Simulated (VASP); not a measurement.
# GaSe (P6_3/mmc) in VASP: single point with PBEsol

Aim: the single point of GaSe with PBEsol.

Everything below comes from runs of VASP 6.6.1. Logs are shortened: lines on timing, memory, paths and dates and some standing lists are left out, and cuts for length are marked.

**1. The cell of the first run**

Symmetry: P6_3/mmc, No. 194, hexagonal system. The conventional cell has a = 3.746 Å, b = 3.746 Å, c = 16.378 Å, α = 90.00°, β = 90.00°, γ = 120.00°. Within 3.2 Å of Ga (site symmetry 3m) lie 1 Ga at 2.43 Å and 3 Se at 2.46 Å. Within 3.2 Å of Se (site symmetry 3m) lie 3 Ga at 2.46 Å.

**2. Single point, PBEsol**

INCAR

```
SYSTEM = GaSe
ALGO = Normal ; EDIFF = 1E-6
ENCUT = 500 ; GGA = PS
GGA_COMPAT = .False. ; ISIF = 2
ISMEAR = 0 ; LASPH = .True.
LCHARG = .False. ; LREAL = .False.
LWAVE = .False. ; NBANDS = 48
NELM = 120 ; PREC = Accurate
SIGMA = 0.02
```

KPOINTS

```
k-points
0
Gamma
  12 12 4
  0 0 0
```

POSCAR

```
GaSe
1.0
    3.7460572134      0.0000000029      0.0000000000
   -1.8730286092      3.2441807094      0.0000000000
    0.0000000000      0.0000000000     16.3784943506
Ga Se
4 4
Direct
    0.3333333333      0.6666666667      0.1757439417
    0.6666666667      0.3333333333      0.6757439417
    0.6666666667      0.3333333333      0.8242560583
    0.3333333333      0.6666666667      0.3242560583
    0.3333333333      0.6666666667      0.6041515863
    0.6666666667      0.3333333333      0.1041515863
    0.6666666667      0.3333333333      0.3958484137
    0.3333333333      0.6666666667      0.8958484137
```

Potentials or basis: VASP PAW PBE potentials, release 64 (Ga_d, Se).

Launch:

```sh
$ cat potpaw_PBE.64/Ga_d/POTCAR potpaw_PBE.64/Se/POTCAR > POTCAR
$ mpirun -np 1 vasp_std > vasp.out
```

OUTCAR:

```text
SYSTEM = GaSe
   EDIFF = 1E-6
   ENCUT = 500
   GGA = PS
   ISIF = 2
   ISMEAR = 0
   LASPH = .True.
   LREAL = .False.
   NELM = 120
   PREC = Accurate

 ion  position               nearest neighbor table
   1  0.333  0.667  0.176-   4 2.43   6 2.46   6 2.46   6 2.46
   2  0.667  0.333  0.676-   3 2.43   5 2.46   5 2.46   5 2.46
   3  0.667  0.333  0.824-   2 2.43   8 2.46   8 2.46   8 2.46
   4  0.333  0.667  0.324-   1 2.43   7 2.46   7 2.46   7 2.46
   5  0.333  0.667  0.604-   2 2.46   2 2.46   2 2.46
   6  0.667  0.333  0.104-   1 2.46   1 2.46   1 2.46
   7  0.667  0.333  0.396-   4 2.46   4 2.46   4 2.46
   8  0.333  0.667  0.896-   3 2.46   3 2.46   3 2.46

  LATTYP: Found a hexagonal cell.
 ALAT       =     3.7460572134
 C/A-ratio  =     4.3721954625

  Lattice vectors:

 A1 = (   3.7460572134,   0.0000000029,   0.0000000000)
 A2 = (  -1.8730286092,   3.2441807094,   0.0000000000)
 A3 = (   0.0000000000,   0.0000000000,  16.3784943506)

Analysis of symmetry for initial positions (statically):
=====================================================================
 Subroutine PRICEL returns:
 Original cell was already a primitive cell.

 Routine SETGRP: Setting up the symmetry group for a
 hexagonal supercell.

 Subroutine GETGRP returns: Found 24 space group operations
 (whereof 12 operations were pure point group operations)
 out of a pool of 24 trial point group operations.

The static configuration has the point symmetry D_3d.
 The point group associated with its full space group is D_6h.

Analysis of symmetry for dynamics (positions and initial velocities):
=====================================================================
 Subroutine PRICEL returns:
 Original cell was already a primitive cell.

 Routine SETGRP: Setting up the symmetry group for a
 hexagonal supercell.

 Subroutine GETGRP returns: Found 24 space group operations
 (whereof 12 operations were pure point group operations)
 out of a pool of 24 trial point group operations.

The dynamic configuration has the point symmetry D_3d.
 The point group associated with its full space group is D_6h.

 Subroutine INISYM returns: Found 24 space group operations
 (whereof 12 operations are pure point group operations),
 and found     1 'primitive' translations

----------------------------------------------------------------------------------------

                                     Primitive cell

  volume of cell :     199.0460

  direct lattice vectors                    reciprocal lattice vectors
     3.746057213  0.000000003  0.000000000     0.266947338  0.154122117  0.000000000
    -1.873028609  3.244180709  0.000000000    -0.000000000  0.308244235  0.000000000
     0.000000000  0.000000000 16.378494351     0.000000000  0.000000000  0.061055673

  length of vectors
     3.746057213  3.746057213 16.378494351     0.308244235  0.308244235  0.061055673

  position of ions in fractional coordinates (direct lattice)
     0.333333333  0.666666667  0.175743942
     0.666666667  0.333333333  0.675743942
     0.666666667  0.333333333  0.824256058
     0.333333333  0.666666667  0.324256058
     0.333333333  0.666666667  0.604151586
     0.666666667  0.333333333  0.104151586
     0.666666667  0.333333333  0.395848414
     0.333333333  0.666666667  0.895848414

  ion indices of the primitive-cell ions
   primitive index   ion index
                 1           1
                 2           2
                 3           3
                 4           4
                 5           5
                 6           6
                 7           7
                 8           8

----------------------------------------------------------------------------------------

 KPOINTS: k-points

Automatic generation of k-mesh.
 Grid dimensions read from file:
 generate k-points for:   12   12    4

 Generating k-lattice:

  Cartesian coordinates                     Fractional coordinates (reciprocal lattice)
     0.022245611  0.012843510  0.000000000     0.083333333  0.000000000  0.000000000
    -0.000000000  0.025687020  0.000000000     0.000000000  0.083333333  0.000000000
     0.000000000  0.000000000  0.015263918     0.000000000  0.000000000  0.250000000

  Length of vectors
     0.025687020  0.025687020  0.015263918

  Shift w.r.t. Gamma in fractional coordinates (k-lattice)
     0.000000000  0.000000000  0.000000000

 Subroutine IBZKPT returns following result:
 ===========================================

 Found     57 irreducible k-points:

 Following reciprocal coordinates:
            Coordinates               Weight
  0.000000  0.000000  0.000000      1.000000
  0.083333  0.000000  0.000000      6.000000
  0.166667 -0.000000  0.000000      6.000000
  0.250000 -0.000000  0.000000      6.000000
  0.333333  0.000000  0.000000      6.000000
  0.416667 -0.000000  0.000000      6.000000
[... 16 lines left out ...]
  0.250000 -0.000000  0.250000     12.000000
  0.333333  0.000000  0.250000     12.000000
 [... further k-points ...]
   k-points           NKPTS =     57   k-points in BZ     NKDIM =     57   number of bands    NBANDS=     48
   number of dos      NEDOS =    301   number of ions     NIONS =      8
   total plane-waves  NPLWV =  94080
   dimension x,y,z NGX =    28 NGY =   28 NGZ =  120
   dimension x,y,z NGXF=    56 NGYF=   56 NGZF=  240
   ions per type =               4   4
   NGX,Y,Z   is equivalent  to a cutoff of  12.43, 12.43, 12.18 a.u.
   NGXF,Y,Z  is equivalent  to a cutoff of  24.85, 24.85, 24.36 a.u.
 SYSTEM =  GaSe
   PREC   = accura    normal or accurate (medium, high low for compatibility)
   ISTART =      0    job   : 0-new  1-cont  2-samecut
   ICHARG =      2    charge: 1-file 2-atom 10-const
   ISPIN  =      1    spin polarized calculation?
   LNONCOLLINEAR =      F non collinear calculations
   LSORBIT =      F    spin-orbit coupling
   LASPH  =      T    aspherical Exc in radial PAW
   ENCUT  =  500.0 eV  36.75 Ry    6.06 a.u.   6.83  6.83 29.86*2*pi/ulx,y,z
   NELM   =    120;   NELMIN=  2; NELMDL= -5     # of ELM steps
   EDIFF  = 0.1E-05   stopping-criterion for ELM
   LREAL  =      F    real-space projection
   EDIFFG = 0.1E-04   stopping-criterion for IOM
   NSW    =      0    number of steps for IOM
   IBRION =     -1    ionic relax: 0-MD 1-quasi-New 2-CG
   NFREE  =      0    steps in history (QN), initial steepest desc. (CG)
   ISIF   =      2    stress and relaxation
   ISYM   =      2    0-nonsym 1-usesym 2-fastsym
   POTIM  = 0.5000    time-step for ionic-motion
   TEBEG  =    0.0;   TEEND  =   0.0 temperature during run
   PSTRESS=    0.0 pullay stress
   NELECT =      76.0000    total number of electrons
   NUPDOWN=      -1.0000    fix difference up-down
   EMIN   =  10.00;   EMAX   =-10.00  energy-range for DOS
   EFERMI =   0.00;   METHOD = LEGACY
   ISMEAR =     0;   SIGMA  =   0.02  broadening in eV -4-tet -1-fermi 0-gaus
   EFERMI_NEDOS =   21; number of points for ismear=-14 and -15
   IALGO  =     38    algorithm
   IMIX   =      4    mixing-type and parameters
     AMIX     =   0.40;   BMIX     =  1.00
     AMIX_MAG =   1.60;   BMIX_MAG =  1.00
  volume/ion in A,a.u.               =      24.88       167.90
  Fermi-wavevector in a.u.,A,eV,Ry     =   1.187668  2.244366 19.191755  1.410554
  Thomas-Fermi vector in A             =   2.323814
   LORBIT       =      0    0 simple, 1 ext, 2 COOP (PROOUT), +10 PAW based schemes
   GGA     = PS    functional components
   LHFCALC =     F    Hartree Fock is set to
   AEXX    =    0.0000 exact exchange contribution
   IVDW    =     0    specifies the selected vdW correction
   LEPSILON=     F    determine dielectric tensor
   LRPA    =     F    only Hartree local field effects (RPA)
 non-spin polarized calculation
 Gauss-broadening in eV      SIGMA  =   0.02
  energy-cutoff  :      500.00
  volume of cell :      199.05
 maximum number of plane-waves:      5084
 NGX is ok and might be reduce to    28

 number of electron      76.0000027 magnetization

 Free energy of the ion-electron system (eV)
  ---------------------------------------------------
  ext. energy  EPLUGINS =         0.00000000
  ---------------------------------------------------
  free energy    TOTEN  =       -33.25317709 eV

  energy without entropy =      -33.25317709  energy(sigma->0) =      -33.25317709

 E-fermi :   3.1614     XC(G=0):  -9.3324

 val. band max:        3.0354389714   @ k =   0.0000   0.0000   0.0000
 cond. band min:       4.0767847638   @ k =   0.0000   0.0000   0.0000
 fundamental gap:      1.0413457924
 Fermi energy:         3.1613857327

 k-point     1 :       0.0000    0.0000    0.0000
  band No.  band energies     occupation
      1     -11.9848      2.00000
      2     -11.9843      2.00000
      3     -11.8552      2.00000
      4     -11.8552      2.00000
      5     -11.8551      2.00000
      6     -11.8551      2.00000
[... 40 lines left out ...]
     47       8.4785      0.00000
     48       8.4791      0.00000

 k-point     2 :       0.0833    0.0000    0.0000
  band No.  band energies     occupation
      1     -11.9859      2.00000
      2     -11.9851      2.00000
      3     -11.8789      2.00000
      4     -11.8763      2.00000
      5     -11.8542      2.00000
      6     -11.8541      2.00000
[... 40 lines left out ...]
     47       8.1658      0.00000
     48       8.3925      0.00000

 k-point     3 :       0.1667   -0.0000    0.0000
  band No.  band energies     occupation
      1     -11.9942      2.00000
      2     -11.9918      2.00000
      3     -11.9211      2.00000
      4     -11.9166      2.00000
      5     -11.8781      2.00000
      6     -11.8708      2.00000
[... 1060 lines left out ...]
     47       7.8129      0.00000
     48       7.9356      0.00000

 k-point    24 :       0.3333    0.0000    0.2500
  band No.  band energies     occupation
      1     -12.0529      2.00000
      2     -12.0494      2.00000
      3     -11.9691      2.00000
      4     -11.9647      2.00000
      5     -11.9450      2.00000
      6     -11.9443      2.00000
[... 40 lines left out ...]
     47       7.7194      0.00000
     48       7.8820      0.00000

 [... further k-points ...]

------------------------ aborting loop because EDIFF is reached ----------------------------------------

  FORCE on cell =-STRESS in cart. coord.  units (eV):
  Direction    XX          YY          ZZ          XY          YZ          ZX
  --------------------------------------------------------------------------------------
  -------------------------------------------------------------------------------------
  Total        0.1352045      0.1352045      0.0749093      0.0000000     -0.0000000      0.0000000
  in kB        1.0882991      1.0882991      0.6029661      0.0000000     -0.0000000      0.0000000
  external PRESSURE =       0.9265214 kB  Pullay stress =       0.0000000 kB

 VOLUME and BASIS-vectors are now :
 -----------------------------------------------------------------------------
  energy-cutoff  :      500.00
  volume of cell :      199.05
      direct lattice vectors                 reciprocal lattice vectors
     3.746057213  0.000000003  0.000000000     0.266947338  0.154122117  0.000000000
    -1.873028609  3.244180709  0.000000000    -0.000000000  0.308244235  0.000000000
     0.000000000  0.000000000 16.378494351     0.000000000  0.000000000  0.061055673

 POSITION                                       TOTAL-FORCE (eV/Angst)
 -----------------------------------------------------------------------------------
     -0.00000      2.16279      2.87842         0.000000      0.000000      0.023722
      1.87303      1.08139     11.06767        -0.000000     -0.000000      0.023722
      1.87303      1.08139     13.50007        -0.000000     -0.000000     -0.023722
     -0.00000      2.16279      5.31083         0.000000      0.000000     -0.023722
     -0.00000      2.16279      9.89509         0.000000     -0.000000     -0.020072
      1.87303      1.08139      1.70585         0.000000      0.000000     -0.020072
      1.87303      1.08139      6.48340         0.000000      0.000000      0.020072
     -0.00000      2.16279     14.67265         0.000000      0.000000      0.020072
 -----------------------------------------------------------------------------------
    total drift:                                0.000000     -0.000000      0.000000

  FREE ENERGIE OF THE ION-ELECTRON SYSTEM (eV)
  ---------------------------------------------------
  free  energy   TOTEN  =       -33.2531770931 eV

  energy  without entropy=      -33.2531770931  energy(sigma->0) =      -33.25317709
```

It took 15 min on 1 thread of Intel Xeon 8259CL, shared host; peak memory 0.51 GiB.

Results:

```
Free energy            : -33.2532 eV
Pressure               : 0.1 GPa
Largest force          : 0.024 eV/Å
Band gap on the k mesh : 1.04 eV
```

Forces on the atoms (eV/Å):
```
Ga   0.000  0.000  0.024
Ga   0.000  0.000  0.024
Ga   0.000  0.000 -0.024
Ga   0.000  0.000 -0.024
Se   0.000  0.000 -0.020
Se   0.000  0.000 -0.020
Se   0.000  0.000  0.020
Se   0.000  0.000  0.020
```

Caveat: the PAW data sets were made with another functional, which shifts forces and pressure a little; this functional lacks dispersion, which binds layers or chains, so the pressure and a relaxed spacing across them are unreliable. A k mesh can miss the band edges.
